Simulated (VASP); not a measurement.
# In2Te2PtS2 (an interface model) in VASP: single point with PBE+D3(BJ)

Aim: the single point of In2Te2PtS2 (an interface model) with PBE+D3(BJ).

Everything below comes from runs of VASP 6.6.1. Logs are shortened: lines on timing, memory, paths and dates and some standing lists are left out, and cuts for length are marked.

## 1. The cell of the first run

The cell holds layers of an interface, 7 atoms: a = 3.924 Å, b = 3.924 Å, c = 26.180 Å, α = 90.00°, β = 90.00°, γ = 120.00°.

## 2. Single point, PBE+D3(BJ)

INCAR reads:

```
PREC     = Accurate       # precision mode
ENCUT    = 400            # plane-wave cutoff, eV
EDIFF    = 1E-6           # SCF threshold, eV
ISMEAR   = 0              # smearing method
SIGMA    = 0.04           # smearing width, eV
LREAL    = F              # projectors in reciprocal space
LASPH    = T              # aspherical terms in the spheres
NELM     = 120            # most SCF steps
ALGO     = Normal         # electronic algorithm
ISIF     = 2              # what is computed and relaxed
LWAVE    = F              # write WAVECAR
LCHARG   = F              # write CHGCAR
LDIPOL   = T            
IDIPOL   = 3            
DIPOL    = 0.5 0.5 0.497
GGA      = PE             # functional
IVDW     = 12             # dispersion correction
NBANDS   = 39             # bands
GGA_COMPAT= F            
NELMDL   = -8
```

KPOINTS reads:

```
Automatic mesh
0
Gamma
  12 12 1
```

POSCAR reads:

```
In2Te2PtS2
1.0
    3.9237330363      0.0000000000      0.0000000000
   -1.9618665181      3.3980524871      0.0000000000
    0.0000000000      0.0000000000     26.1800000000
Te Pt S In
2 1 2 2
Direct
    0.3333333333      0.6666666667      0.2727452742
    0.6666666667      0.3333333333      0.3822271574
    0.0000000000      0.0000000000      0.3275477139
    0.6666666667      0.3333333333      0.5250564140
    0.6666666667      0.3333333333      0.7213337699
    0.0000000000      0.0000000000      0.5697629461
    0.0000000000      0.0000000000      0.6768805824
```

Potentials or basis: VASP PAW PBE potentials, release 64 (Te, Pt, S, In_d).

The run is started by

```
$ cat potpaw_PBE.64/Te/POTCAR potpaw_PBE.64/Pt/POTCAR potpaw_PBE.64/S/POTCAR potpaw_PBE.64/In_d/POTCAR > POTCAR
$ mpirun -np 1 vasp_std > vasp.out
```

OUTCAR:

```text
PREC = Accurate
   ENCUT = 400
   EDIFF = 1E-6
   ISMEAR = 0
   LREAL = F
   LASPH = T
   NELM = 120
   ISIF = 2
   GGA = PE
   IVDW = 12
   NELMDL = -8
 IVDW          = 12

 ion  position               nearest neighbor table
   1  0.333  0.667  0.273-   3 2.68   3 2.68   3 2.68   2 3.65   2 3.65   2 3.65
   2  0.667  0.333  0.382-   3 2.68   3 2.68   3 2.68   1 3.65   1 3.65   1 3.65
   3  0.000  0.000  0.328-   2 2.68   2 2.68   2 2.68   1 2.68   1 2.68   1 2.68
   4  0.667  0.333  0.525-   6 2.55   6 2.55   6 2.55
   5  0.667  0.333  0.721-   7 2.55   7 2.55   7 2.55
   6  0.000  0.000  0.570-   4 2.55   4 2.55   4 2.55   7 2.80
   7  0.000  0.000  0.677-   5 2.55   5 2.55   5 2.55   6 2.80

  LATTYP: Found a hexagonal cell.
 ALAT       =     3.9237330363
 C/A-ratio  =     6.6722174413

  Lattice vectors:

 A1 = (   3.9237330363,   0.0000000000,   0.0000000000)
 A2 = (  -1.9618665181,   3.3980524871,   0.0000000000)
 A3 = (   0.0000000000,   0.0000000000,  26.1800000000)

Analysis of symmetry for initial positions (statically):
=====================================================================
 Subroutine PRICEL returns:
 Original cell was already a primitive cell.

 Routine SETGRP: Setting up the symmetry group for a
 hexagonal supercell.

 Subroutine GETGRP returns: Found  6 space group operations
 (whereof  6 operations were pure point group operations)
 out of a pool of 24 trial point group operations.

The static configuration has the point symmetry C_3v.

Analysis of symmetry for dynamics (positions and initial velocities):
=====================================================================
 Subroutine PRICEL returns:
 Original cell was already a primitive cell.

 Routine SETGRP: Setting up the symmetry group for a
 hexagonal supercell.

 Subroutine GETGRP returns: Found  6 space group operations
 (whereof  6 operations were pure point group operations)
 out of a pool of 24 trial point group operations.

The dynamic configuration has the point symmetry C_3v.

 Subroutine INISYM returns: Found  6 space group operations
 (whereof  6 operations are pure point group operations),
 and found     1 'primitive' translations

----------------------------------------------------------------------------------------

                                     Primitive cell

  volume of cell :     349.0593

  direct lattice vectors                    reciprocal lattice vectors
     3.923733036  0.000000000  0.000000000     0.254859337  0.147143107  0.000000000
    -1.961866518  3.398052487  0.000000000     0.000000000  0.294286214  0.000000000
     0.000000000  0.000000000 26.180000000     0.000000000  0.000000000  0.038197097

  length of vectors
     3.923733036  3.923733036 26.180000000     0.294286214  0.294286214  0.038197097

  position of ions in fractional coordinates (direct lattice)
     0.333333333  0.666666667  0.272745274
     0.666666667  0.333333333  0.382227157
     0.000000000  0.000000000  0.327547714
     0.666666667  0.333333333  0.525056414
     0.666666667  0.333333333  0.721333770
     0.000000000  0.000000000  0.569762946
     0.000000000  0.000000000  0.676880582

  ion indices of the primitive-cell ions
   primitive index   ion index
                 1           1
                 2           2
                 3           3
                 4           4
                 5           5
                 6           6
                 7           7

----------------------------------------------------------------------------------------

 KPOINTS: Automatic mesh

Automatic generation of k-mesh.
 Grid dimensions read from file:
 generate k-points for:   12   12    1

 Generating k-lattice:

  Cartesian coordinates                     Fractional coordinates (reciprocal lattice)
     0.021238278  0.012261926  0.000000000     0.083333333  0.000000000  0.000000000
     0.000000000  0.024523851  0.000000000     0.000000000  0.083333333  0.000000000
     0.000000000  0.000000000  0.038197097     0.000000000  0.000000000  1.000000000

  Length of vectors
     0.024523851  0.024523851  0.038197097

  Shift w.r.t. Gamma in fractional coordinates (k-lattice)
     0.000000000  0.000000000  0.000000000

 Subroutine IBZKPT returns following result:
 ===========================================

 Found     19 irreducible k-points:

 Following reciprocal coordinates:
            Coordinates               Weight
  0.000000  0.000000  0.000000      1.000000
  0.083333  0.000000  0.000000      6.000000
  0.166667  0.000000  0.000000      6.000000
  0.250000  0.000000  0.000000      6.000000
  0.333333  0.000000  0.000000      6.000000
  0.416667  0.000000  0.000000      6.000000
[... 11 lines left out ...]
  0.333333  0.250000  0.000000     12.000000
  0.333333  0.333333  0.000000      2.000000
   k-points           NKPTS =     19   k-points in BZ     NKDIM =     19   number of bands    NBANDS=     39
   number of dos      NEDOS =    301   number of ions     NIONS =      7
   total plane-waves  NPLWV = 141120
   dimension x,y,z NGX =    28 NGY =   28 NGZ =  180
   dimension x,y,z NGXF=    56 NGYF=   56 NGZF=  360
   ions per type =               2   1   2   2
   NGX,Y,Z   is equivalent  to a cutoff of  11.86, 11.86, 11.43 a.u.
   NGXF,Y,Z  is equivalent  to a cutoff of  23.73, 23.73, 22.86 a.u.
 SYSTEM =  unknown system
   PREC   = accura    normal or accurate (medium, high low for compatibility)
   ISTART =      0    job   : 0-new  1-cont  2-samecut
   ICHARG =      2    charge: 1-file 2-atom 10-const
   ISPIN  =      1    spin polarized calculation?
   LNONCOLLINEAR =      F non collinear calculations
   LSORBIT =      F    spin-orbit coupling
   LASPH  =      T    aspherical Exc in radial PAW
   ENCUT  =  400.0 eV  29.40 Ry    5.42 a.u.   6.40  6.40 42.69*2*pi/ulx,y,z
   NELM   =    120;   NELMIN=  2; NELMDL= -8     # of ELM steps
   EDIFF  = 0.1E-05   stopping-criterion for ELM
   LREAL  =      F    real-space projection
   EDIFFG = 0.1E-04   stopping-criterion for IOM
   NSW    =      0    number of steps for IOM
   IBRION =     -1    ionic relax: 0-MD 1-quasi-New 2-CG
   NFREE  =      0    steps in history (QN), initial steepest desc. (CG)
   ISIF   =      2    stress and relaxation
   ISYM   =      2    0-nonsym 1-usesym 2-fastsym
   POTIM  = 0.5000    time-step for ionic-motion
   TEBEG  =    0.0;   TEEND  =   0.0 temperature during run
   PSTRESS=    0.0 pullay stress
   NELECT =      60.0000    total number of electrons
   NUPDOWN=      -1.0000    fix difference up-down
   EMIN   =  10.00;   EMAX   =-10.00  energy-range for DOS
   EFERMI =   0.00;   METHOD = LEGACY
   ISMEAR =     0;   SIGMA  =   0.04  broadening in eV -4-tet -1-fermi 0-gaus
   EFERMI_NEDOS =   21; number of points for ismear=-14 and -15
   IALGO  =     38    algorithm
   IMIX   =      4    mixing-type and parameters
     AMIX     =   0.40;   BMIX     =  1.00
     AMIX_MAG =   1.60;   BMIX_MAG =  1.00
  volume/ion in A,a.u.               =      49.87       336.51
  Fermi-wavevector in a.u.,A,eV,Ry     =   0.910246  1.720116 11.273081  0.828548
  Thomas-Fermi vector in A             =   2.034386
   LORBIT       =      0    0 simple, 1 ext, 2 COOP (PROOUT), +10 PAW based schemes
   GGA     = PE    functional components
   LHFCALC =     F    Hartree Fock is set to
   AEXX    =    0.0000 exact exchange contribution
   IVDW    =    12    specifies the selected vdW correction
   LEPSILON=     F    determine dielectric tensor
   LRPA    =     F    only Hartree local field effects (RPA)
 non-spin polarized calculation
 Gauss-broadening in eV      SIGMA  =   0.04
  energy-cutoff  :      400.00
  volume of cell :      349.06
 maximum number of plane-waves:      6395
 NGX is ok and might be reduce to    28
   NGX = 13   NGY = 13   NGZ = 85

 dipolmoment           0.000000      0.000000     -0.006464 electrons x Angstroem

 number of electron      59.9999974 magnetization

 dipolmoment           0.000000      0.000000      0.011682 electrons x Angstroem

 Free energy of the ion-electron system (eV)
  ---------------------------------------------------
  ext. energy  EPLUGINS =         0.00000000
  ---------------------------------------------------
  free energy    TOTEN  =       -28.88845933 eV

  energy without entropy =      -28.88839655  energy(sigma->0) =      -28.88842794

 E-fermi :   1.2732     XC(G=0):  -5.5548

 val. band max:        1.2132258785   @ k =   0.0000   0.0000   0.0000
 cond. band min:       1.3248415373   @ k =   0.0000   0.0000   0.0000
 fundamental gap:      0.1116156588
 Fermi energy:         1.2732147997

 k-point     1 :       0.0000    0.0000    0.0000
  band No.  band energies     occupation
      1     -14.4037      2.00000
      2     -14.2138      2.00000
      3     -14.2138      2.00000
      4     -14.1360      2.00000
      5     -14.1360      2.00000
      6     -14.1020      2.00000
[... 31 lines left out ...]
     38       5.4943      0.00000
     39       5.5354      0.00000

 k-point     2 :       0.0833    0.0000    0.0000
  band No.  band energies     occupation
      1     -14.4049      2.00000
      2     -14.2375      2.00000
      3     -14.2110      2.00000
      4     -14.1707      2.00000
      5     -14.1308      2.00000
      6     -14.1074      2.00000
[... 31 lines left out ...]
     38       5.5824      0.00000
     39       5.8388      0.00000

 k-point     3 :       0.1667    0.0000    0.0000
  band No.  band energies     occupation
      1     -14.4161      2.00000
      2     -14.2861      2.00000
      3     -14.2465      2.00000
      4     -14.2049      2.00000
      5     -14.1164      2.00000
      6     -14.1152      2.00000
[... 31 lines left out ...]
     38       5.5399      0.00000
     39       5.8392      0.00000

 k-point     4 :       0.2500    0.0000    0.0000
  band No.  band energies     occupation
      1     -14.4538      2.00000
      2     -14.3340      2.00000
      3     -14.3074      2.00000
      4     -14.2002      2.00000
      5     -14.1242      2.00000
      6     -14.0961      2.00000
[... 31 lines left out ...]
     38       5.2806      0.00000
     39       5.9694      0.00000
[... 544 lines left out ...]
     38       5.5202      0.00000
     39       6.1610      0.00000

 k-point    18 :       0.3333    0.2500    0.0000
  band No.  band energies     occupation
      1     -14.5501      2.00000
      2     -14.4556      2.00000
      3     -14.3103      2.00000
      4     -14.2216      2.00000
      5     -14.1153      2.00000
      6     -14.0732      2.00000
[... 31 lines left out ...]
     38       5.6986      0.00000
     39       6.5697      0.00000

 k-point    19 :       0.3333    0.3333    0.0000
  band No.  band energies     occupation
      1     -14.5523      2.00000
      2     -14.4595      2.00000
      3     -14.3095      2.00000
      4     -14.2256      2.00000
      5     -14.1082      2.00000
      6     -14.0780      2.00000
[... 31 lines left out ...]
     38       6.0233      0.00000
     39       7.0364      0.00000

------------------------ aborting loop because EDIFF is reached ----------------------------------------

 vacuum level on the upper side and lower side of the slab       (xc-potential included)        -0.131        -0.278

 Edisp (eV)   -2.10405

 E8    (eV) :    -0.9746

  FORCE on cell =-STRESS in cart. coord.  units (eV):
  Direction    XX          YY          ZZ          XY          YZ          ZX
  --------------------------------------------------------------------------------------
  -------------------------------------------------------------------------------------
  Total      -0.03395    -0.03395    -0.13567    -0.00000     0.00000     0.00000
  in kB      -0.15585    -0.15585    -0.62271    -0.00000     0.00000     0.00000
  external pressure =       -0.31 kB  Pullay stress =        0.00 kB

 VOLUME and BASIS-vectors are now :
 -----------------------------------------------------------------------------
  energy-cutoff  :      400.00
  volume of cell :      349.06
      direct lattice vectors                 reciprocal lattice vectors
     3.923733036  0.000000000  0.000000000     0.254859337  0.147143107  0.000000000
    -1.961866518  3.398052487  0.000000000     0.000000000  0.294286214  0.000000000
     0.000000000  0.000000000 26.180000000     0.000000000  0.000000000  0.038197097

 POSITION                                       TOTAL-FORCE (eV/Angst)
 -----------------------------------------------------------------------------------
     -0.00000      2.26537      7.14047        -0.000000     -0.000000      0.020003
      1.96187      1.13268     10.00671         0.000000     -0.000000     -0.019606
      0.00000      0.00000      8.57520         0.000000     -0.000000     -0.000945
      1.96187      1.13268     13.74598        -0.000000     -0.000000     -0.004200
      1.96187      1.13268     18.88452         0.000000      0.000000      0.005971
      0.00000      0.00000     14.91639         0.000000      0.000000      0.008822
      0.00000      0.00000     17.72073        -0.000000     -0.000000     -0.010045
 -----------------------------------------------------------------------------------
    total drift:                                0.000000     -0.000000     -0.000101

  FREE ENERGIE OF THE ION-ELECTRON SYSTEM (eV)
  ---------------------------------------------------
  free  energy   TOTEN  =       -30.9925132368 eV

  energy  without entropy=      -30.9924504565  energy(sigma->0) =      -30.99248185

 vacuum level on the upper side and lower side of the slab         5.756         5.610
```

Run time: 8.4 min. Hardware: 1 thread of Intel Xeon 8481C, shared host; peak memory 0.46 GiB.

Results:

| Item | Value |
| --- | --- |
| Free energy | -30.9925 eV |
| Largest force | 0.020 eV/Å |
| Band gap on the k mesh | 0.11 eV |
| Dispersion energy per atom | -0.301 eV |

Forces on the atoms (eV/Å):
```
Te   0.000  0.000  0.020
Te   0.000  0.000 -0.020
Pt   0.000  0.000 -0.001
S    0.000  0.000 -0.004
S    0.000  0.000  0.006
In   0.000  0.000  0.009
In   0.000  0.000 -0.010
```

Levels at points of the mesh, in eV from the valence-band top:
```csv
k point,band 27,band 28,band 29,band 30,band 31,band 32,band 33,band 34
"(0.00, 0.00, 0.00)",-1.77,-0.85,0.00,0.00,0.11,1.42,2.34,2.34
"(0.50, 0.00, 0.00)",-2.79,-2.49,-2.08,-1.88,0.72,0.98,1.56,1.96
```

Caveat: spin-orbit coupling is left out, which moves the levels of the heavy elements.
